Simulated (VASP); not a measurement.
# Sr8Sn7O24 (a cell with a defect) in VASP: single point with PBEsol

Aim: the single point of Sr8Sn7O24 (a cell with a defect) with PBEsol.

Everything below comes from runs of VASP 6.6.1. Logs are shortened: lines on timing, memory, paths and dates and some standing lists are left out, and cuts for length are marked.

## (1) The cell of the first run

The cell holds a defect, 39 atoms: a = 8.117 Å, b = 8.117 Å, c = 8.117 Å, α = 90.00°, β = 90.00°, γ = 90.00°.

## (2) Single point, PBEsol, collinear spin

File INCAR:

```
ALGO = Normal ; EDIFF = 1E-6
ENCUT = 520 ; GGA = PS
GGA_COMPAT = False ; ISIF = 2
ISMEAR = -1 ; ISPIN = 2
ISYM = 0 ; LASPH = True
LCHARG = False ; LORBIT = 11
LREAL = Auto ; LWAVE = False
MAGMOM = 0 0 0 0 0 0 0 0 0 0 0 0 0 0 0 0.167 0.167 0 0 0 0 0 0 0.167 0 0 0 0.167 0 0 0 0.167 0 0.167 0 0 0 0 0 ; NBANDS = 190
NELECT = 321.0 ; NELM = 200
NUPDOWN = 1.0 ; PREC = Accurate
SIGMA = 0.05
```

File KPOINTS:

```
Automatic mesh
0
Gamma
  1 1 1
  0.25 0.25 0.25
```

File POSCAR:

```
Sr8Sn7O24
1.0
    8.1167000000      0.0000000000      0.0000000000
    0.0000000000      8.1167000000      0.0000000000
    0.0000000000      0.0000000000      8.1167000000
Sr Sn O
8 7 24
Direct
    0.0258290000      0.0179760000      0.0090040000
    0.0349130000      0.0177010000      0.4747650000
    0.0037580000      0.4873060000      0.0301500000
    0.9971250000      0.4901350000      0.4970680000
    0.5034360000      0.0103270000      0.0028120000
    0.4968930000      0.0131100000      0.4695990000
    0.4656770000      0.4827310000      0.0249220000
    0.4748610000      0.4823990000      0.4908040000
    0.2502950000      0.2501890000      0.7499080000
    0.2503150000      0.7501880000      0.2499260000
    0.2503170000      0.7502150000      0.7498920000
    0.7503200000      0.2502340000      0.2498720000
    0.7503010000      0.2501640000      0.7498810000
    0.7503140000      0.7501980000      0.2498060000
    0.7503270000      0.7502520000      0.7498680000
    0.2221430000      0.2792740000      0.9888720000
    0.2785140000      0.2211000000      0.5109650000
    0.2094060000      0.7192270000      0.9963040000
    0.2912550000      0.7811880000      0.5035050000
    0.7798710000      0.2111840000      0.9978220000
    0.7208050000      0.2892060000      0.5019160000
    0.7924690000      0.7964950000      0.9994580000
    0.7083140000      0.7039390000      0.5002290000
    0.9915850000      0.2688120000      0.2763830000
    0.9968820000      0.2111690000      0.7186540000
    0.9979780000      0.7308790000      0.2899810000
    0.9989660000      0.7872200000      0.7035390000
    0.5090480000      0.2316840000      0.2233930000
    0.5037270000      0.2892220000      0.7810670000
    0.5026490000      0.7694970000      0.2097480000
    0.5016740000      0.7131880000      0.7961540000
    0.2427380000      0.9926400000      0.2304400000
    0.2770300000      0.9981000000      0.7918200000
    0.2579180000      0.5077230000      0.2694020000
    0.2235180000      0.5022990000      0.7081080000
    0.7686470000      0.9979260000      0.2946610000
    0.6976350000      0.9989750000      0.7188720000
    0.7319310000      0.5024950000      0.2049550000
    0.8028750000      0.5014380000      0.7807810000
```

Potentials or basis: VASP PAW PBE potentials, release 64 (Sr_sv, Sn_d, O).

Run with:

```
$ cat potpaw_PBE.64/Sr_sv/POTCAR potpaw_PBE.64/Sn_d/POTCAR potpaw_PBE.64/O/POTCAR > POTCAR
$ mpirun -np 1 vasp_std > vasp.out
```

OUTCAR:

```text
EDIFF = 1E-6
   ENCUT = 520
   GGA = PS
   ISIF = 2
   ISMEAR = -1
   ISPIN = 2
   ISYM = 0
   LASPH = True
   LORBIT = 11
   LREAL = Auto
   NELECT = 321.0
   NELM = 200
   NUPDOWN = 1.0
   PREC = Accurate

 ion  position               nearest neighbor table
   1  0.026  0.018  0.009-  32 2.52  20 2.54  22 2.61  16 2.66  33 2.70  25 2.84  18 2.85  24 2.99
                            27 3.11  36 3.12  26 3.27   9 3.36  10 3.45  12 3.52  11 3.53  13 3.60
   2  0.035  0.018  0.475-  25 2.55  17 2.59  32 2.61  36 2.61  24 2.62  27 2.65  26 2.79  19 2.84
                            33 3.24  10 3.33  21 3.38  37 3.38   9 3.41  12 3.50  11 3.57  14 3.66
   3  0.004  0.487  0.030-  16 2.47  18 2.53  39 2.60  38 2.63  24 2.67  34 2.84  26 2.89  20 2.90
                            22 3.05  35 3.17  12 3.33  25 3.38  10 3.43  14 3.46   9 3.59  13 3.62
   4  0.997  0.490  0.497-  35 2.51  24 2.54  26 2.58  21 2.77  39 2.79  34 2.81  25 2.89  23 2.92
                            27 2.94  17 3.16  38 3.20  19 3.36  12 3.44  13 3.47   9 3.50  14 3.54
   5  0.503  0.010  0.003-  33 2.51  28 2.54  30 2.58  20 2.77  37 2.79  32 2.81  29 2.89  22 2.92
                            31 2.94  16 3.16  36 3.20  18 3.36  12 3.44  13 3.47   9 3.50  14 3.53
   6  0.497  0.013  0.470-  17 2.47  19 2.53  37 2.60  36 2.63  28 2.67  32 2.84  30 2.89  21 2.90
                            23 3.05  33 3.17  12 3.33  29 3.38  10 3.43  14 3.46   9 3.59  13 3.62
   7  0.466  0.483  0.025-  29 2.55  16 2.59  34 2.61  38 2.61  28 2.62  31 2.65  30 2.79  18 2.84
                            35 3.24  10 3.33  20 3.38  39 3.38   9 3.41  12 3.50  11 3.57  14 3.66
   8  0.475  0.482  0.491-  34 2.52  21 2.54  23 2.61  17 2.66  35 2.70  29 2.84  19 2.85  28 2.99
                            31 3.11  38 3.12  30 3.27   9 3.36  10 3.45  12 3.52  11 3.53  13 3.60
   9  0.250  0.250  0.750-  17 1.97  16 1.97  33 2.09  35 2.09  25 2.10  29 2.10   1 3.36   8 3.36
[... 23 lines left out ...]
  26  0.998  0.731  0.290-  14 2.04  10 2.08   4 2.58   2 2.79   3 2.89   1 3.27
  27  0.999  0.787  0.704-  15 2.07  11 2.10   2 2.65   4 2.94   1 3.11
  28  0.509  0.232  0.223-  12 1.98   5 2.54   7 2.62   6 2.67   8 2.99
  29  0.504  0.289  0.781-  13 2.04   9 2.10   7 2.55   8 2.84   5 2.89   6 3.38
  30  0.503  0.769  0.210-  14 2.04  10 2.08   5 2.58   7 2.79   6 2.89   8 3.27
  31  0.502  0.713  0.796-  15 2.07  11 2.10   7 2.65   5 2.94   8 3.11
  32  0.243  0.993  0.230-  10 1.98   1 2.52   2 2.61   5 2.81   6 2.84
  33  0.277  0.998  0.792-  11 2.05   9 2.09   5 2.51   1 2.70   6 3.17   2 3.24
  34  0.258  0.508  0.269-  10 1.98   8 2.52   7 2.61   4 2.81   3 2.84
  35  0.224  0.502  0.708-  11 2.05   9 2.09   4 2.51   8 2.70   3 3.17   7 3.24
  36  0.769  0.998  0.295-  14 2.05  12 2.09   2 2.61   6 2.63   1 3.12   5 3.20
  37  0.698  0.999  0.719-  15 2.08  13 2.10   6 2.60   5 2.79   2 3.38
  38  0.732  0.502  0.205-  14 2.05  12 2.09   7 2.61   3 2.63   8 3.12   4 3.20
  39  0.803  0.501  0.781-  15 2.08  13 2.10   3 2.60   4 2.79   7 3.38

IMPORTANT INFORMATION: All symmetrisations will be switched off!
NOSYMM: (Re-)initialisation of all symmetry stuff for point group C_1.

[... 204 lines left out ...]
  band No.  band energies     occupation
      1     -28.6945      1.00000
      2     -28.6931      1.00000
      3     -28.6751      1.00000
      4     -28.6737      1.00000
      5     -28.5623      1.00000
      6     -28.5617      1.00000
[... 689 lines left out ...]
    171       9.9753      0.00000
    172      10.0884      0.00000
 Fermi energy:         3.1818874835

 spin component 2

 k-point     1 :       0.2500    0.2500    0.2500
  band No.  band energies     occupation
      1     -28.6945      1.00000
      2     -28.6931      1.00000
      3     -28.6750      1.00000
      4     -28.6736      1.00000
      5     -28.5626      1.00000
      6     -28.5619      1.00000
[... 689 lines left out ...]
    171       9.9811      0.00000
    172      10.0944      0.00000
 [bands above 172 left out]

------------------------ aborting loop because EDIFF is reached ----------------------------------------

  FORCE on cell =-STRESS in cart. coord.  units (eV):
  Direction    XX          YY          ZZ          XY          YZ          ZX
  --------------------------------------------------------------------------------------
  -------------------------------------------------------------------------------------
  Total       -7.6140723     -8.6424629     -7.9962159     -1.6168719      0.7808696      0.0922564
  in kB      -22.8133516    -25.8946249    -23.9583339     -4.8444860      2.3396485      0.2764193
  external PRESSURE =     -24.2221035 kB  Pullay stress =       0.0000000 kB

 VOLUME and BASIS-vectors are now :
 -----------------------------------------------------------------------------
  energy-cutoff  :      520.00
  volume of cell :      534.73
      direct lattice vectors                 reciprocal lattice vectors
     8.116700000  0.000000000  0.000000000     0.123202779  0.000000000  0.000000000
     0.000000000  8.116700000  0.000000000     0.000000000  0.123202779  0.000000000
     0.000000000  0.000000000  8.116700000     0.000000000  0.000000000  0.123202779

 POSITION                                       TOTAL-FORCE (eV/Angst)
 -----------------------------------------------------------------------------------
      0.20965      0.14591      0.07308         0.017218     -0.032762     -0.054147
      0.28338      0.14367      3.85353        -0.039233     -0.030920      0.032438
      0.03050      3.95532      0.24472        -0.044755      0.010879     -0.047239
      8.09336      3.97828      4.03455        -0.007264      0.065092      0.089206
      4.08624      0.08382      0.02282         0.008200     -0.065001     -0.091002
      4.03313      0.10641      3.81159         0.045529     -0.010952      0.044809
[... 31 lines left out ...]
      5.94086      4.07860      1.66356         0.002777     -0.025556     -0.002937
      6.51670      4.07002      6.33737         0.017660     -0.099773      0.008520
 -----------------------------------------------------------------------------------
    total drift:                               -0.020988     -0.005708      0.004570

  FREE ENERGIE OF THE ION-ELECTRON SYSTEM (eV)
  ---------------------------------------------------
  free  energy   TOTEN  =      -253.6045313239 eV

  energy  without entropy=     -253.2933668127  energy(sigma->0) =     -253.44894907

 total charge

# of ion       s       p       d       tot
------------------------------------------
    1        2.000   5.758   0.196   7.954
    2        2.002   5.763   0.205   7.969
    3        2.002   5.762   0.207   7.971
    4        2.000   5.757   0.196   7.953
    5        2.000   5.757   0.196   7.953
    6        2.002   5.762   0.207   7.971
[... 31 lines left out ...]
   38        1.560   3.433   0.000   4.993
   39        1.560   3.402   0.000   4.962
--------------------------------------------------
tot         59.849 135.635  74.322 269.805

 magnetization (x)

# of ion       s       p       d       tot
------------------------------------------
    1       -0.000   0.000  -0.000  -0.000
    2       -0.000   0.000  -0.000  -0.000
    3       -0.000  -0.000  -0.001  -0.001
    4       -0.000   0.000  -0.000  -0.000
    5       -0.000   0.000  -0.000  -0.000
    6       -0.000   0.000  -0.001  -0.001
[... 31 lines left out ...]
   38        0.000   0.029   0.000   0.030
   39        0.000   0.028   0.000   0.029
--------------------------------------------------
tot         -0.003   0.829   0.011   0.837
```

OSZICAR:

```text
N       E                     dE             d eps       ncg     rms          rms(c)
DAV:   1     0.564062841195E+04    0.56406E+04   -0.13466E+05  3040   0.219E+03
DAV:   2     0.881000823631E+03   -0.47596E+04   -0.45702E+04  3280   0.676E+02
[... 31 lines left out ...]
DAV:  34    -0.253604489552E+03    0.11785E-04   -0.53561E-04  3872   0.481E-02    0.381E-02
DAV:  35    -0.253604516689E+03   -0.27137E-04   -0.21129E-04  3480   0.317E-02    0.260E-02
DAV:  36    -0.253604524854E+03   -0.81643E-05   -0.41119E-05  3752   0.157E-02    0.186E-02
DAV:  37    -0.253604528657E+03   -0.38032E-05   -0.39732E-05  3160   0.136E-02    0.126E-02
DAV:  38    -0.253604530700E+03   -0.20433E-05   -0.11110E-05  3312   0.800E-03    0.105E-02
DAV:  39    -0.253604531324E+03   -0.62376E-06   -0.41504E-06  2408   0.498E-03
   1 F= -.25360453E+03 E0= -.25344895E+03  d E =-.311165E+00  mag=     1.0000
```

Wall time 71 min (1 thread of Intel Xeon 8259CL, shared host); peak memory 1 GiB.

Results:

```
Free energy                                           : -253.6045 eV
Largest force                                         : 0.142 eV/Å
Net moment                                            : 1.00 μB per cell
Site moments                                          : Sr -0.00; Sn +0.00, -0.00 (each value once); O +0.02, +0.03, +0.01, +0.08, +0.04, +0.05, +0.09 (each value once) μB
Valence electrons inside the program's atomic spheres : Sr 7.95, 7.97 (each value once); Sn 12.51, 12.37, 12.38, 12.29 (each value once); O 4.93, 4.99, 4.96, 4.92, 5.00 (each value once)
```

Forces in eV/Å, atoms in the order of the input:
```
Sr   0.017 -0.033 -0.054
Sr  -0.039 -0.031  0.032
Sr  -0.045  0.011 -0.047
Sr  -0.007  0.065  0.089
Sr   0.008 -0.065 -0.091
Sr   0.046 -0.011  0.045
Sr   0.039  0.030 -0.031
Sr  -0.017  0.034  0.055
Sn  -0.004 -0.002  0.000
Sn  -0.003 -0.001 -0.001
Sn  -0.005 -0.003  0.002
Sn   0.003 -0.001 -0.001
Sn  -0.001  0.000  0.000
Sn   0.002  0.002  0.004
Sn  -0.003 -0.004  0.001
O    0.015 -0.073  0.114
O   -0.012  0.074 -0.117
O   -0.016 -0.014  0.140
O    0.016  0.015 -0.140
O    0.004 -0.027  0.051
O   -0.006  0.028 -0.049
O   -0.033 -0.031  0.055
O    0.032  0.033 -0.057
O    0.071 -0.043 -0.112
O    0.086  0.005 -0.002
O    0.039 -0.015 -0.021
O    0.064  0.040 -0.023
O   -0.072  0.042  0.113
O   -0.087 -0.004  0.000
O   -0.038  0.014  0.022
O   -0.061 -0.040  0.024
O   -0.102  0.053 -0.067
O   -0.005  0.018 -0.020
O    0.104 -0.048  0.064
O    0.006 -0.019  0.018
O    0.001  0.025  0.003
O   -0.015  0.101 -0.006
O    0.003 -0.026 -0.003
O    0.018 -0.100  0.009
```

Caveat: the k points lie up to 0.39 Å⁻¹ apart; the cell carries a net charge on a neutralising background, which shifts energy and pressure; the cell is charged against a uniform background, so pressure and absolute levels hang on convention; the PAW data sets were made with another functional, which shifts forces and pressure a little; the total moment is fixed, so each spin has its own Fermi level and the state may be an excited one.
